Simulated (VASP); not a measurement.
# B (Fm-3m) in VASP: notebook

B is run at these levels: PBE; tasks: single point, relaxation of cell and atoms.

Everything below comes from runs of VASP 6.6.1. Logs are shortened: lines on timing, memory, paths and dates and some standing lists are left out, and cuts for length are marked.

**1. The cell of the first run**

It takes space group Fm-3m (No. 225, cubic). The conventional cell has a = 2.866 Å, b = 2.866 Å, c = 2.866 Å, α = 90.00°, β = 90.00°, γ = 90.00°. B (site symmetry m-3m) has 12 B at 2.03 Å within 2.7 Å.

**2. Single point, PBE**

INCAR

```
  PREC = Accurate
  ENCUT = 520
  EDIFF = 1E-6
  ISMEAR = 0
  SIGMA = 0.1
  LREAL = F
  LASPH = T
  NELM = 100
  ALGO = Normal
  ISIF = 2
  LWAVE = F
  LCHARG = T
  GGA = PE
  LELF = T
  LVHAR = T
  NBANDS = 8
```

KPOINTS

```
Automatic mesh
0
Gamma
  24 24 24
```

POSCAR

```
B
1.0
    0.0000000000      1.4329172965      1.4329172965
    1.4329172965      0.0000000000      1.4329172965
    1.4329172965      1.4329172965      0.0000000000
B
1
Direct
    0.0000000000      0.0000000000      0.0000000000
```

Potentials or basis: VASP PAW PBE potentials, release 64 (B).

On the command line:

```
$ cat potpaw_PBE.64/B/POTCAR > POTCAR
$ mpirun -np 1 vasp_std > vasp.out
```

OUTCAR:

```text
PREC = Accurate
   ENCUT = 520
   EDIFF = 1E-6
   ISMEAR = 0
   LREAL = F
   LASPH = T
   NELM = 100
   ISIF = 2
   GGA = PE

 ion  position               nearest neighbor table
   1  0.000  0.000  0.000-

  LATTYP: Found a face centered cubic cell.
 ALAT       =     2.8658345930

  Lattice vectors:

 A1 = (   0.0000000000,   1.4329172965,   1.4329172965)
 A2 = (   1.4329172965,   0.0000000000,   1.4329172965)
 A3 = (   1.4329172965,   1.4329172965,   0.0000000000)

Analysis of symmetry for initial positions (statically):
=====================================================================
 Subroutine PRICEL returns:
 Original cell was already a primitive cell.

 Routine SETGRP: Setting up the symmetry group for a
 face centered cubic supercell.

 Subroutine GETGRP returns: Found 48 space group operations
 (whereof 48 operations were pure point group operations)
 out of a pool of 48 trial point group operations.

The static configuration has the point symmetry O_h .

Analysis of symmetry for dynamics (positions and initial velocities):
=====================================================================
 Subroutine PRICEL returns:
 Original cell was already a primitive cell.

 Routine SETGRP: Setting up the symmetry group for a
 face centered cubic supercell.

 Subroutine GETGRP returns: Found 48 space group operations
 (whereof 48 operations were pure point group operations)
 out of a pool of 48 trial point group operations.

The dynamic configuration has the point symmetry O_h .

 Subroutine INISYM returns: Found 48 space group operations
 (whereof 48 operations are pure point group operations),
 and found     1 'primitive' translations

----------------------------------------------------------------------------------------

                                     Primitive cell

  volume of cell :       5.8843

  direct lattice vectors                    reciprocal lattice vectors
     0.000000000  1.432917297  1.432917297    -0.348938492  0.348938492  0.348938492
     1.432917297  0.000000000  1.432917297     0.348938492 -0.348938492  0.348938492
     1.432917297  1.432917297  0.000000000     0.348938492  0.348938492 -0.348938492

  length of vectors
     2.026451074  2.026451074  2.026451074     0.604379196  0.604379196  0.604379196

  position of ions in fractional coordinates (direct lattice)
     0.000000000  0.000000000  0.000000000

  ion indices of the primitive-cell ions
   primitive index   ion index
                 1           1

----------------------------------------------------------------------------------------

 KPOINTS: Automatic mesh

Automatic generation of k-mesh.
 Grid dimensions read from file:
 generate k-points for:   24   24   24

 Generating k-lattice:

  Cartesian coordinates                     Fractional coordinates (reciprocal lattice)
    -0.014539104  0.014539104  0.014539104     0.041666667  0.000000000  0.000000000
     0.014539104 -0.014539104  0.014539104     0.000000000  0.041666667  0.000000000
     0.014539104  0.014539104 -0.014539104     0.000000000  0.000000000  0.041666667

  Length of vectors
     0.025182467  0.025182467  0.025182467

  Shift w.r.t. Gamma in fractional coordinates (k-lattice)
     0.000000000  0.000000000  0.000000000

 Subroutine IBZKPT returns following result:
 ===========================================

 Found    413 irreducible k-points:

 Following reciprocal coordinates:
            Coordinates               Weight
  0.000000  0.000000  0.000000      1.000000
  0.041667  0.000000  0.000000      8.000000
  0.083333  0.000000  0.000000      8.000000
  0.125000  0.000000  0.000000      8.000000
  0.166667  0.000000  0.000000      8.000000
  0.208333  0.000000  0.000000      8.000000
[... 16 lines left out ...]
  0.416667  0.041667  0.000000     24.000000
  0.458333  0.041667  0.000000     24.000000
 [... further k-points ...]
   k-points           NKPTS =    413   k-points in BZ     NKDIM =    413   number of bands    NBANDS=      8
   number of dos      NEDOS =    301   number of ions     NIONS =      1
   total plane-waves  NPLWV =   4096
   dimension x,y,z NGX =    16 NGY =   16 NGZ =   16
   dimension x,y,z NGXF=    32 NGYF=   32 NGZF=   32
   ions per type =               1
   NGX,Y,Z   is equivalent  to a cutoff of  13.13, 13.13, 13.13 a.u.
   NGXF,Y,Z  is equivalent  to a cutoff of  26.25, 26.25, 26.25 a.u.
 SYSTEM =  unknown system
   PREC   = accura    normal or accurate (medium, high low for compatibility)
   ISTART =      0    job   : 0-new  1-cont  2-samecut
   ICHARG =      2    charge: 1-file 2-atom 10-const
   ISPIN  =      1    spin polarized calculation?
   LNONCOLLINEAR =      F non collinear calculations
   LSORBIT =      F    spin-orbit coupling
   LASPH  =      T    aspherical Exc in radial PAW
   ENCUT  =  520.0 eV  38.22 Ry    6.18 a.u.   3.77  3.77  3.77*2*pi/ulx,y,z
   NELM   =    100;   NELMIN=  2; NELMDL= -5     # of ELM steps
   EDIFF  = 0.1E-05   stopping-criterion for ELM
   LREAL  =      F    real-space projection
   EDIFFG = 0.1E-04   stopping-criterion for IOM
   NSW    =      0    number of steps for IOM
   IBRION =     -1    ionic relax: 0-MD 1-quasi-New 2-CG
   NFREE  =      0    steps in history (QN), initial steepest desc. (CG)
   ISIF   =      2    stress and relaxation
   ISYM   =      2    0-nonsym 1-usesym 2-fastsym
   POTIM  = 0.5000    time-step for ionic-motion
   TEBEG  =    0.0;   TEEND  =   0.0 temperature during run
   PSTRESS=    0.0 pullay stress
   NELECT =       3.0000    total number of electrons
   NUPDOWN=      -1.0000    fix difference up-down
   EMIN   =  10.00;   EMAX   =-10.00  energy-range for DOS
   EFERMI =   0.00;   METHOD = LEGACY
   ISMEAR =     0;   SIGMA  =   0.10  broadening in eV -4-tet -1-fermi 0-gaus
   EFERMI_NEDOS =   21; number of points for ismear=-14 and -15
   IALGO  =     38    algorithm
   IMIX   =      4    mixing-type and parameters
     AMIX     =   0.40;   BMIX     =  1.00
     AMIX_MAG =   1.60;   BMIX_MAG =  1.00
  volume/ion in A,a.u.               =       5.88        39.71
  Fermi-wavevector in a.u.,A,eV,Ry     =   1.307828  2.471437 23.271614  1.710415
  Thomas-Fermi vector in A             =   2.438537
   LORBIT       =      0    0 simple, 1 ext, 2 COOP (PROOUT), +10 PAW based schemes
   GGA     = PE    functional components
   LHFCALC =     F    Hartree Fock is set to
   AEXX    =    0.0000 exact exchange contribution
   IVDW    =     0    specifies the selected vdW correction
   LEPSILON=     F    determine dielectric tensor
   LRPA    =     F    only Hartree local field effects (RPA)
 non-spin polarized calculation
 Gauss-broadening in eV      SIGMA  =   0.10
  energy-cutoff  :      520.00
  volume of cell :        5.88
 maximum number of plane-waves:       169
   NGX =  7   NGY =  7   NGZ =  7

 number of electron       3.0000000 magnetization

 Free energy of the ion-electron system (eV)
  ---------------------------------------------------
  ext. energy  EPLUGINS =         0.00000000
  ---------------------------------------------------
  free energy    TOTEN  =        -5.34995667 eV

  energy without entropy =       -5.34863565  energy(sigma->0) =       -5.34929616

 E-fermi :  10.5674     XC(G=0): -13.0237

 val. band max:       10.5659673736   @ k =   0.5000   0.4583   0.0000
 cond. band min:      10.6042543757   @ k =  -0.4583   0.4583   0.0417
 fundamental gap:      0.0382870022
 Fermi energy:        10.5673508407

 k-point     1 :       0.0000    0.0000    0.0000
  band No.  band energies     occupation
      1      -8.6261      2.00000
      2      26.5765      0.00000
      3      26.5765      0.00000
      4      26.5765      0.00000
      5      43.0720      0.00000
      6      43.0720      0.00000
      7      43.0720      0.00000
      8      46.8208      0.00000

 k-point     2 :       0.0417    0.0000    0.0000
  band No.  band energies     occupation
      1      -8.5502      2.00000
      2      26.1998      0.00000
      3      26.4971      0.00000
      4      26.4971      0.00000
      5      42.1024      0.00000
      6      43.2494      0.00000
      7      43.2494      0.00000
      8      48.3188      0.00000

 k-point     3 :       0.0833    0.0000    0.0000
  band No.  band energies     occupation
      1      -8.3225      2.00000
      2      25.0993      0.00000
      3      26.2743      0.00000
      4      26.2743      0.00000
      5      40.8404      0.00000
      6      43.7315      0.00000
      7      43.7315      0.00000
      8      50.9043      0.00000

 k-point     4 :       0.1250    0.0000    0.0000
  band No.  band energies     occupation
      1      -7.9431      2.00000
      2      23.3874      0.00000
      3      25.9468      0.00000
      4      25.9468      0.00000
      5      40.0988      0.00000
      6      44.3447      0.00000
      7      44.3447      0.00000
      8      50.4738      0.00000

 k-point     5 :       0.1667    0.0000    0.0000
  band No.  band energies     occupation
      1      -7.4125      2.00000
      2      21.2519      0.00000
      3      25.5614      0.00000
      4      25.5614      0.00000
      5      39.8915      0.00000
      6      44.7259      0.00000
      7      44.7259      0.00000
      8      48.9102      0.00000

 k-point     6 :       0.2083    0.0000    0.0000
  band No.  band energies     occupation
      1      -6.7315      2.00000
      2      18.8839      0.00000
      3      25.1605      0.00000
      4      25.1605      0.00000
      5      40.0995      0.00000
      6      44.4688      0.00000
      7      44.4688      0.00000
      8      47.4514      0.00000

 k-point     7 :       0.2500    0.0000    0.0000
  band No.  band energies     occupation
      1      -5.9020      2.00000
      2      16.4292      0.00000
      3      24.7773      0.00000
      4      24.7773      0.00000
      5      40.6012      0.00000
      6      43.6558      0.00000
      7      43.6558      0.00000
      8      46.1680      0.00000

 k-point     8 :       0.2917    0.0000    0.0000
  band No.  band energies     occupation
      1      -4.9276      2.00000
      2      13.9858      0.00000
      3      24.4342      0.00000
      4      24.4342      0.00000
      5      41.2909      0.00000
      6      42.6586      0.00000
      7      42.6586      0.00000
      8      45.0890      0.00000

 k-point     9 :       0.3333    0.0000    0.0000
  band No.  band energies     occupation
      1      -3.8162      2.00000
      2      11.6200      0.00000
      3      24.1451      0.00000
      4      24.1451      0.00000
      5      41.7101      0.00000
      6      41.7101      0.00000
      7      42.0435      0.00000
      8      44.2602      0.00000

 k-point    10 :       0.3750    0.0000    0.0000
  band No.  band energies     occupation
      1      -2.5855      2.00000
      2       9.3861      2.00000
      3      23.9174      0.00000
      4      23.9174      0.00000
      5      40.9153      0.00000
      6      40.9153      0.00000
      7      42.5826      0.00000
      8      43.8705      0.00000
[... 78 lines left out ...]
 k-point    18 :       0.2083    0.0417    0.0000
  band No.  band energies     occupation
      1      -6.9076      2.00000
      2      19.7148      0.00000
      3      24.5206      0.00000
      4      25.7434      0.00000
      5      39.4662      0.00000
      6      43.6935      0.00000
      7      45.4458      0.00000
      8      47.8901      0.00000

 k-point    19 :       0.2500    0.0417    0.0000
  band No.  band energies     occupation
      1      -6.1272      2.00000
      2      17.2869      0.00000
      3      24.1221      0.00000
      4      25.3515      0.00000
      5      39.8573      0.00000
      6      42.6187      0.00000
      7      44.8388      0.00000
      8      47.6213      0.00000

 k-point    20 :       0.2917    0.0417    0.0000
  band No.  band energies     occupation
      1      -5.2003      2.00000
      2      14.8377      0.00000
      3      23.7930      0.00000
      4      24.9503      0.00000
      5      40.1163      0.00000
      6      41.9258      0.00000
      7      43.8839      0.00000
      8      46.8340      0.00000

 k-point    21 :       0.3333    0.0417    0.0000
  band No.  band energies     occupation
      1      -4.1330      2.00000
      2      12.4437      0.00000
      3      23.5450      0.00000
      4      24.5628      0.00000
      5      39.7042      0.00000
      6      42.2080      0.00000
      7      42.8643      0.00000
      8      45.9933      0.00000

 k-point    22 :       0.3750    0.0417    0.0000
  band No.  band energies     occupation
      1      -2.9382      2.00000
      2      10.1616      2.00000
      3      23.3839      0.00000
      4      24.2046      0.00000
      5      39.0692      0.00000
      6      41.9298      0.00000
      7      42.9775      0.00000
      8      45.2787      0.00000

 k-point    23 :       0.4167    0.0417    0.0000
  band No.  band energies     occupation
      1      -1.6488      2.00000
      2       8.0508      2.00000
      3      23.3106      0.00000
      4      23.8867      0.00000
      5      38.5676      0.00000
      6      41.1539      0.00000
      7      43.7862      0.00000
      8      44.7488      0.00000

 k-point    24 :       0.4583    0.0417    0.0000
  band No.  band energies     occupation
      1      -0.3633      2.00000
      2       6.2267      2.00000
      3      23.3225      0.00000
      4      23.6182      0.00000
      5      38.2772      0.00000
      6      40.5761      0.00000
      7      44.2843      0.00000
      8      44.5722      0.00000

 [... further k-points ...]
[... 5 lines left out ...]
  --------------------------------------------------------------------------------------
  -------------------------------------------------------------------------------------
  Total        0.0034130      0.0034130      0.0034130      0.0000000      0.0000000     -0.0000000
  in kB        0.9293035      0.9293035      0.9293035      0.0000000      0.0000000     -0.0000000
  external PRESSURE =       0.9293035 kB  Pullay stress =       0.0000000 kB

 VOLUME and BASIS-vectors are now :
 -----------------------------------------------------------------------------
  energy-cutoff  :      520.00
  volume of cell :        5.88
      direct lattice vectors                 reciprocal lattice vectors
     0.000000000  1.432917297  1.432917297    -0.348938492  0.348938492  0.348938492
     1.432917297  0.000000000  1.432917297     0.348938492 -0.348938492  0.348938492
     1.432917297  1.432917297  0.000000000     0.348938492  0.348938492 -0.348938492

 POSITION                                       TOTAL-FORCE (eV/Angst)
 -----------------------------------------------------------------------------------
      0.00000      0.00000      0.00000         0.000000     -0.000000      0.000000
 -----------------------------------------------------------------------------------
    total drift:                               -0.000000     -0.000000     -0.000000

  FREE ENERGIE OF THE ION-ELECTRON SYSTEM (eV)
  ---------------------------------------------------
  free  energy   TOTEN  =        -5.3499566670 eV

  energy  without entropy=       -5.3486356494  energy(sigma->0) =       -5.34929616
```

Wall time 5.8 s (1 thread of Intel Xeon Platinum 8488C (Sapphire Rapids), shared host); peak memory 0.11 GiB.

Results:

* Free energy: -5.3500 eV
* Pressure: 0.1 GPa

**3. Relaxation of cell and atoms, PBE**

INCAR

```
ALGO = Normal ; EDIFF = 1E-6
EDIFFG = -0.01 ; ENCUT = 600
GGA = PE ; IBRION = 2
ISIF = 3 ; ISMEAR = 0
LASPH = T ; LCHARG = F
LREAL = F ; LWAVE = F
NELM = 80 ; NSW = 80
PREC = Accurate ; SIGMA = 0.1
```

KPOINTS

```
k-points
0
Gamma
  24 24 24
```

POSCAR

```
B
1.0
    0.0000000000      1.4328220193      1.4328220193
    1.4328220193      0.0000000000      1.4328220193
    1.4328220193      1.4328220193      0.0000000000
B
1
Direct
    0.0000000000      0.0000000000      0.0000000000
```

Potentials or basis: VASP PAW PBE potentials, release 64 (B).

On the command line:

```
$ cat potpaw_PBE.64/B/POTCAR > POTCAR
$ mpirun -np 1 vasp_std > vasp.out
```

OUTCAR:

```text
EDIFF = 1E-6
   EDIFFG = -0.01
   ENCUT = 600
   GGA = PE
   IBRION = 2
   ISIF = 3
   ISMEAR = 0
   LASPH = T
   LREAL = F
   NELM = 80
   NSW = 80
   PREC = Accurate

 ion  position               nearest neighbor table
   1  0.000  0.000  0.000-

  LATTYP: Found a face centered cubic cell.
 ALAT       =     2.8656440386

  Lattice vectors:

 A1 = (   0.0000000000,   1.4328220193,   1.4328220193)
 A2 = (   1.4328220193,   0.0000000000,   1.4328220193)
 A3 = (   1.4328220193,   1.4328220193,   0.0000000000)

Analysis of symmetry for initial positions (statically):
=====================================================================
 Subroutine PRICEL returns:
 Original cell was already a primitive cell.

 Routine SETGRP: Setting up the symmetry group for a
 face centered cubic supercell.

 Subroutine GETGRP returns: Found 48 space group operations
 (whereof 48 operations were pure point group operations)
 out of a pool of 48 trial point group operations.

The static configuration has the point symmetry O_h .

Analysis of symmetry for dynamics (positions and initial velocities):
[... 153 lines left out ...]
  ---------------------------------------------------
  free energy    TOTEN  =        -5.35112128 eV

  energy without entropy =       -5.34980294  energy(sigma->0) =       -5.35046211

 E-fermi :  10.5688     XC(G=0): -13.0246

 val. band max:       10.5681422586   @ k =   0.5000   0.4583   0.0000
 cond. band min:      10.6062460482   @ k =  -0.4583   0.4583   0.0417
 fundamental gap:      0.0381037897
 Fermi energy:        10.5687771361

 k-point     1 :       0.0000    0.0000    0.0000
  band No.  band energies     occupation
      1      -8.6261      2.00000
      2      26.5810      0.00000
      3      26.5810      0.00000
      4      26.5810      0.00000
      5      43.0769      0.00000
[... 177 lines left out ...]
 k-point    24 :       0.4583    0.0417    0.0000
  band No.  band energies     occupation
      1      -0.3630      2.00000
      2       6.2286      2.00000
      3      23.3258      0.00000
      4      23.6217      0.00000
      5      38.2808      0.00000

 [... further k-points ...]
[... 5 lines left out ...]
  --------------------------------------------------------------------------------------
  -------------------------------------------------------------------------------------
  Total        0.0030098      0.0030098      0.0030098      0.0000000      0.0000000     -0.0000000
  in kB        0.8196758      0.8196758      0.8196758      0.0000000      0.0000000     -0.0000000
  external PRESSURE =       0.8196758 kB  Pullay stress =       0.0000000 kB

 VOLUME and BASIS-vectors are now :
 -----------------------------------------------------------------------------
  energy-cutoff  :      600.00
  volume of cell :        5.88
      direct lattice vectors                 reciprocal lattice vectors
     0.000000000  1.432822019  1.432822019    -0.348961695  0.348961695  0.348961695
     1.432822019  0.000000000  1.432822019     0.348961695 -0.348961695  0.348961695
     1.432822019  1.432822019  0.000000000     0.348961695  0.348961695 -0.348961695

 POSITION                                       TOTAL-FORCE (eV/Angst)
 -----------------------------------------------------------------------------------
      0.00000      0.00000      0.00000         0.000000     -0.000000      0.000000
 -----------------------------------------------------------------------------------
    total drift:                               -0.000000     -0.000000     -0.000000

  FREE ENERGIE OF THE ION-ELECTRON SYSTEM (eV)
  ---------------------------------------------------
  free  energy   TOTEN  =        -5.3511212825 eV

  energy  without entropy=       -5.3498029387  energy(sigma->0) =       -5.35046211

 reached required accuracy - stopping structural energy minimisation
```

Run time: 3.7 s. Hardware: 1 thread of Intel Xeon Platinum 8488C (Sapphire Rapids), shared host; peak memory 0.12 GiB.

What came out:

```
Free energy             : -5.3511 eV
Pressure after relaxing : 0.1 GPa
```

Final structure:
```
CELL_PARAMETERS angstrom
0.00000 1.43282 1.43282
1.43282 0.00000 1.43282
1.43282 1.43282 0.00000
ATOMIC_POSITIONS crystal
B 0.00000 0.00000 0.00000
```

Caveat: the relaxation stopped at its first step, so nothing moved.
